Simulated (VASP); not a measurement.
# Te (P3_121) in VASP: notebook

The runs below take Te through single point, relaxation of cell and atoms, with r2SCAN.

Program: VASP 6.6.1. These are calculated values, not measurements. Logs are shortened: lines on timing, memory, paths and dates and some standing lists are left out, and cuts for length are marked.

## Step 1: The cell of the first run

It takes space group P3_121 (No. 152, trigonal). The conventional cell has a = 4.619 Å, b = 4.619 Å, c = 5.907 Å, α = 90.00°, β = 90.00°, γ = 120.00°. Within 3.7 Å of Te (site symmetry 2) lie 6 Te at 2.83 to 3.62 Å.

## Step 2: Single point, r2SCAN

Contents of POSCAR:

```
Te
1.0
    4.6187103345      0.0000000000      0.0000000000
   -2.3093551673      3.9999204824      0.0000000000
    0.0000000000      0.0000000000      5.9068241229
Te
3
Direct
    0.7463758791      0.0000000000      0.3333333333
    0.0000000000      0.7463758791      0.6666666667
    0.2536241209      0.2536241209      0.0000000000
```

Contents of INCAR.step1:

```
SYSTEM = Te
  PREC = Accurate
  ENCUT = 550
  ISMEAR = 0
  SIGMA = 0.02
  LREAL = .False.
  LASPH = .True.
  NELM = 120
  NBANDS = 16
  GGA = PE
  ALGO = Normal
  EDIFF = 1E-5
  LWAVE = .True.
  LCHARG = .False.
  GGA_COMPAT = .False.
```

Contents of INCAR.step2:

```
SYSTEM = Te
  PREC = Accurate
  ENCUT = 550
  EDIFF = 1E-6
  ISMEAR = 0
  SIGMA = 0.02
  LREAL = .False.
  LASPH = .True.
  NELM = 120
  ALGO = Normal
  ISIF = 2
  LWAVE = .False.
  LCHARG = .False.
  METAGGA = R2SCAN
  LMIXTAU = .True.
  NBANDS = 16
  ISTART = 1
  GGA_COMPAT = .False.
```

Contents of KPOINTS:

```
regular mesh
0
Gamma
  9 9 6
  0 0 0
```

Potentials or basis: VASP PAW PBE potentials, release 64 (Te).

On the command line:

```bash
$ cat potpaw_PBE.64/Te/POTCAR > POTCAR
$ cp INCAR.step1 INCAR
$ mpirun -np 1 vasp_std > vasp.out
$ cp INCAR.step2 INCAR
$ mpirun -np 1 vasp_std > vasp.out
```

OUTCAR:

```text
SYSTEM = Te
   PREC = Accurate
   ENCUT = 550
   EDIFF = 1E-6
   ISMEAR = 0
   LREAL = .False.
   LASPH = .True.
   NELM = 120
   ISIF = 2
   METAGGA = R2SCAN
   ISTART = 1

 ion  position               nearest neighbor table
   1  0.746  0.000  0.333-   3 2.83   2 2.83   3 3.62   3 3.62   2 3.62   2 3.62
   2  0.000  0.746  0.667-   3 2.83   1 2.83   3 3.62   3 3.62   1 3.62   1 3.62
   3  0.254  0.254  0.000-   1 2.83   2 2.83   2 3.62   1 3.62   1 3.62   2 3.62

  LATTYP: Found a hexagonal cell.
 ALAT       =     4.6187103345
 C/A-ratio  =     1.2788903601

  Lattice vectors:

 A1 = (   4.6187103345,   0.0000000000,   0.0000000000)
 A2 = (  -2.3093551673,   3.9999204824,   0.0000000000)
 A3 = (   0.0000000000,   0.0000000000,   5.9068241229)

Analysis of symmetry for initial positions (statically):
=====================================================================
 Subroutine PRICEL returns:
 Original cell was already a primitive cell.

 Routine SETGRP: Setting up the symmetry group for a
 hexagonal supercell.

 Subroutine GETGRP returns: Found  6 space group operations
 (whereof  2 operations were pure point group operations)
 out of a pool of 24 trial point group operations.

The static configuration has the point symmetry C_2 .
 The point group associated with its full space group is D_3 .

Analysis of symmetry for dynamics (positions and initial velocities):
=====================================================================
 Subroutine PRICEL returns:
 Original cell was already a primitive cell.

 Routine SETGRP: Setting up the symmetry group for a
 hexagonal supercell.

 Subroutine GETGRP returns: Found  6 space group operations
 (whereof  2 operations were pure point group operations)
 out of a pool of 24 trial point group operations.

The dynamic configuration has the point symmetry C_2 .
 The point group associated with its full space group is D_3 .

 Subroutine INISYM returns: Found  6 space group operations
 (whereof  2 operations are pure point group operations),
 and found     1 'primitive' translations

----------------------------------------------------------------------------------------

                                     Primitive cell

  volume of cell :     109.1255

  direct lattice vectors                    reciprocal lattice vectors
     4.618710335  0.000000000  0.000000000     0.216510655  0.125002485  0.000000000
    -2.309355167  3.999920482  0.000000000     0.000000000  0.250004970  0.000000000
     0.000000000  0.000000000  5.906824123     0.000000000  0.000000000  0.169295713
[... 88 lines left out ...]
   EDIFFG = 0.1E-04   stopping-criterion for IOM
   NSW    =      0    number of steps for IOM
   IBRION =     -1    ionic relax: 0-MD 1-quasi-New 2-CG
   NFREE  =      0    steps in history (QN), initial steepest desc. (CG)
   ISIF   =      2    stress and relaxation
   ISYM   =      2    0-nonsym 1-usesym 2-fastsym
   POTIM  = 0.5000    time-step for ionic-motion
   TEBEG  =    0.0;   TEEND  =   0.0 temperature during run
   PSTRESS=    0.0 pullay stress
   NELECT =      18.0000    total number of electrons
   NUPDOWN=      -1.0000    fix difference up-down
   EMIN   =  10.00;   EMAX   =-10.00  energy-range for DOS
   EFERMI =   0.00;   METHOD = LEGACY
   ISMEAR =     0;   SIGMA  =   0.02  broadening in eV -4-tet -1-fermi 0-gaus
   EFERMI_NEDOS =   21; number of points for ismear=-14 and -15
   IALGO  =     38    algorithm
   IMIX   =      4    mixing-type and parameters
     AMIX     =   0.40;   BMIX     =  1.00
     AMIX_MAG =   1.60;   BMIX_MAG =  1.00
  volume/ion in A,a.u.               =      36.38       245.47
  Fermi-wavevector in a.u.,A,eV,Ry     =   0.897822  1.696638 10.967446  0.806085
  Thomas-Fermi vector in A             =   2.020454
   LORBIT       =      0    0 simple, 1 ext, 2 COOP (PROOUT), +10 PAW based schemes
   METAGGA = R2SCAN    functional components
   LHFCALC =     F    Hartree Fock is set to
   AEXX    =    0.0000 exact exchange contribution
   IVDW    =     0    specifies the selected vdW correction
   LEPSILON=     F    determine dielectric tensor
   LRPA    =     F    only Hartree local field effects (RPA)
 non-spin polarized calculation
 Gauss-broadening in eV      SIGMA  =   0.02
  energy-cutoff  :      550.00
  volume of cell :      109.13
 maximum number of plane-waves:      3250
   NGX = 17   NGY = 17   NGZ = 23

 number of electron      17.9999999 magnetization

 Free energy of the ion-electron system (eV)
  ---------------------------------------------------
  ext. energy  EPLUGINS =         0.00000000
  ---------------------------------------------------
  free energy    TOTEN  =       -76.24688361 eV

  energy without entropy =      -76.24688361  energy(sigma->0) =      -76.24688361

 E-fermi :   5.0068     XC(G=0):  -9.1374

 val. band max:        4.8842178578   @ k =   0.3333   0.3333   0.5000
 cond. band min:       5.4387673916   @ k =   0.3333   0.3333   0.5000
 fundamental gap:      0.5545495338
 Fermi energy:         5.0067768561

 k-point     1 :       0.0000    0.0000    0.0000
  band No.  band energies     occupation
      1      -8.9374      2.00000
      2      -5.5220      2.00000
      3      -5.5220      2.00000
      4       1.7290      2.00000
      5       1.9473      2.00000
      6       1.9473      2.00000
[... 433 lines left out ...]
      3      -4.9994      2.00000
      4       0.4586      2.00000
      5       0.8554      2.00000
      6       1.8720      2.00000
[... 8 lines left out ...]
     15      12.0706      0.00000
     16      12.3097      0.00000

 [... further k-points ...]

------------------------ aborting loop because EDIFF is reached ----------------------------------------

  FORCE on cell =-STRESS in cart. coord.  units (eV):
  Direction    XX          YY          ZZ          XY          YZ          ZX
  --------------------------------------------------------------------------------------
  -------------------------------------------------------------------------------------
  Total        0.0249921      0.0249921      0.0477733     -0.0000000     -0.0000000      0.0000000
  in kB        0.3669329      0.3669329      0.7014067     -0.0000000     -0.0000000      0.0000000
  external PRESSURE =       0.4784242 kB  Pullay stress =       0.0000000 kB

 VOLUME and BASIS-vectors are now :
 -----------------------------------------------------------------------------
  energy-cutoff  :      550.00
  volume of cell :      109.13
      direct lattice vectors                 reciprocal lattice vectors
     4.618710335  0.000000000  0.000000000     0.216510655  0.125002485  0.000000000
    -2.309355167  3.999920482  0.000000000     0.000000000  0.250004970  0.000000000
     0.000000000  0.000000000  5.906824123     0.000000000  0.000000000  0.169295713

 POSITION                                       TOTAL-FORCE (eV/Angst)
 -----------------------------------------------------------------------------------
      3.44729      0.00000      1.96894        -0.029276      0.000000      0.000000
     -1.72365      2.98544      3.93788         0.014638     -0.025354      0.000000
      0.58571      1.01448      0.00000         0.014638      0.025354     -0.000000
 -----------------------------------------------------------------------------------
    total drift:                                0.000000      0.000000     -0.000000

  FREE ENERGIE OF THE ION-ELECTRON SYSTEM (eV)
  ---------------------------------------------------
  free  energy   TOTEN  =       -76.2468836106 eV

  energy  without entropy=      -76.2468836106  energy(sigma->0) =      -76.24688361
```

OUTCAR.step1:

```text
SYSTEM = Te
   PREC = Accurate
   ENCUT = 550
   ISMEAR = 0
   LREAL = .False.
   LASPH = .True.
   NELM = 120
[... 682 lines left out ...]
      3.44729      0.00000      1.96894        -0.272729     -0.000000      0.000000
     -1.72365      2.98544      3.93788         0.136365     -0.236190      0.000000
      0.58571      1.01448      0.00000         0.136365      0.236190      0.000000
 -----------------------------------------------------------------------------------
    total drift:                               -0.000000      0.000000     -0.000000

  FREE ENERGIE OF THE ION-ELECTRON SYSTEM (eV)
  ---------------------------------------------------
  free  energy   TOTEN  =        -9.4089743060 eV

  energy  without entropy=       -9.4089743060  energy(sigma->0) =       -9.40897431
```

OSZICAR.step1:

```text
N       E                     dE             d eps       ncg     rms          rms(c)
DAV:   1     0.747375572343E+02    0.74738E+02   -0.65814E+03  1984   0.929E+02
DAV:   2    -0.451983989201E+01   -0.79257E+02   -0.75094E+02  2640   0.134E+02
DAV:   3    -0.934549166537E+01   -0.48257E+01   -0.48069E+01  2472   0.378E+01
DAV:   4    -0.943636303340E+01   -0.90871E-01   -0.90865E-01  3072   0.591E+00
DAV:   5    -0.943729394206E+01   -0.93091E-03   -0.93090E-03  2592   0.521E-01    0.114E+01
DAV:   6    -0.941431693855E+01    0.22977E-01   -0.21273E-02  2520   0.854E-01    0.731E+00
DAV:   7    -0.940987049102E+01    0.44464E-02   -0.48914E-02  2360   0.130E+00    0.322E-01
DAV:   8    -0.940888395915E+01    0.98653E-03   -0.88667E-03  2248   0.512E-01    0.179E-01
DAV:   9    -0.940892302660E+01   -0.39067E-04   -0.26162E-04  2968   0.101E-01    0.117E-01
DAV:  10    -0.940897934348E+01   -0.56317E-04   -0.64469E-05  2408   0.500E-02    0.154E-02
DAV:  11    -0.940897430595E+01    0.50375E-05   -0.17245E-05  1992   0.253E-02
   1 F= -.94089743E+01 E0= -.94089743E+01  d E =-.817074E-25
```

It took 12 min on 1 thread of Oxide Virtual Turin-like, shared host; peak memory 0.27 GiB.

Results:

```
Free energy            : -76.2469 eV
Pressure               : 0.0 GPa
Largest force          : 0.029 eV/Å
Band gap on the k mesh : 0.55 eV
```

Forces in eV/Å, atoms in the order of the input:
```
Te  -0.029  0.000  0.000
Te   0.015 -0.025  0.000
Te   0.015  0.025  0.000
```

Levels at points of the mesh, in eV from the valence-band top:
```csv
k point,band 6,band 7,band 8,band 9,band 10,band 11,band 12,band 13
"(0.00, 0.00, 0.00)",-2.94,-1.62,-1.62,-0.60,1.29,1.29,1.82,5.48
"(0.00, 0.00, 0.50)",-2.72,-1.31,-1.16,-1.16,0.83,0.94,0.94,4.79
```

Caveat: the PAW data sets were made with another functional, which shifts forces and pressure a little; spin-orbit coupling is left out, which moves the levels of the heavy elements. A k mesh can miss the band edges.

## Step 3: Relaxation of cell and atoms, r2SCAN

This run uses another cell than the first one, of 33.99 Å³/atom.

Contents of POSCAR:

```
Te
1.0
    4.4579994587      0.0000000000      0.0000000000
   -2.2289997294      3.8607407813      0.0000000000
    0.0000000000      0.0000000000      5.9250000000
Te
3
Direct
    0.7450000000      0.0000000000      0.3333333333
    0.0000000000      0.7450000000      0.6666666667
    0.2550000000      0.2550000000      0.0000000000
```

Contents of INCAR.step1:

```
  PREC = Accurate
  ENCUT = 550
  ISMEAR = 0
  SIGMA = 0.02
  LREAL = F
  LASPH = T
  NELM = 120
  GGA = PE
  ALGO = Normal
  EDIFF = 1E-5
  LWAVE = T
  LCHARG = F
  GGA_COMPAT = F
  IBRION = 2
  ISIF = 3
  EDIFFG = -0.005
  NELMIN = 4
  NSW = 100
```

Contents of INCAR.step2:

```
  PREC = Accurate
  ENCUT = 550
  EDIFF = 1E-7
  ISMEAR = 0
  SIGMA = 0.02
  LREAL = F
  LASPH = T
  NELM = 120
  ALGO = Normal
  ISIF = 3
  LWAVE = F
  LCHARG = F
  METAGGA = R2SCAN
  LMIXTAU = T
  IBRION = 2
  NSW = 100
  EDIFFG = -0.01
  ISTART = 1
  GGA_COMPAT = F
  NELMIN = 4
```

Contents of KPOINTS:

```
Automatic mesh
0
Gamma
  9 9 6
```

Potentials or basis: VASP PAW PBE potentials, release 64 (Te).

On the command line:

```bash
$ cat potpaw_PBE.64/Te/POTCAR > POTCAR
$ cp INCAR.step1 INCAR
$ mpirun -np 1 vasp_std > vasp.out
$ cp INCAR.step2 INCAR
$ mpirun -np 1 vasp_std > vasp.out
```

It took 80 min on 1 thread of Oxide Virtual Turin-like, shared host; peak memory 0.28 GiB.

Results (log left out):

- Free energy: -76.2465 eV
- Relaxed volume: 36.16 Å³/atom
- Relaxed cell: a = 4.602 Å, b = 4.602 Å, c = 5.914 Å, α = 90.00°, β = 90.00°, γ = 120.00°
- Space group after relaxing (to 0.1 Å): P3_121 (No. 152)
- Energy gained by relaxing: 16.1 meV/atom
- Ionic steps: 12
- Pressure after relaxing: 0.0 GPa
- Band gap on the k mesh: 0.53 eV

The path:
```
step  energy change (eV)  largest force (eV/Å)  pressure (GPa)  volume (Å³)
   1              0.0000                0.4001            2.65       101.98
   2             -0.0148                0.2514           -1.79       110.51
   3             -0.0424                0.0148            0.01       106.54
   4             -0.0424                0.0217            0.06       106.45
   5             -0.0446                0.0104            0.06       106.63
   6             -0.0476                0.0240            0.06       107.17
   7             -0.0476                0.0278            0.06       107.23
   8             -0.0478                0.0339           -0.02       107.58
   9             -0.0479                0.0418           -0.12       108.04
  10             -0.0480                0.0378           -0.11       108.08
  11             -0.0483                0.0253           -0.07       108.22
  12             -0.0484                0.0006            0.00       108.48
```

Final structure:
```
Te
1.0
     4.60239    0.00000    0.00000
    -2.30119    3.98578    0.00000
     0.00000    0.00000    5.91356
Te
3
Direct
  0.74460 0.00000 0.33333
  0.00000 0.74460 0.66667
  0.25540 0.25540 0.00000
```

Levels at points of the mesh, in eV from the valence-band top:
```
           k point  band 6  band 7  band 8  band 9  band 10  band 11  band 12  band 13
(0.00, 0.00, 0.00)   -2.92   -1.63   -1.63   -0.63     1.26     1.26     1.80     5.47
(0.00, 0.00, 0.50)   -2.73   -1.33   -1.15   -1.15     0.80     0.91     0.91     4.76
```

Caveat: the PAW data sets were made with another functional, which shifts forces and pressure a little; spin-orbit coupling is left out, which moves the levels of the heavy elements. Zero-point motion and thermal expansion aren't in these numbers.
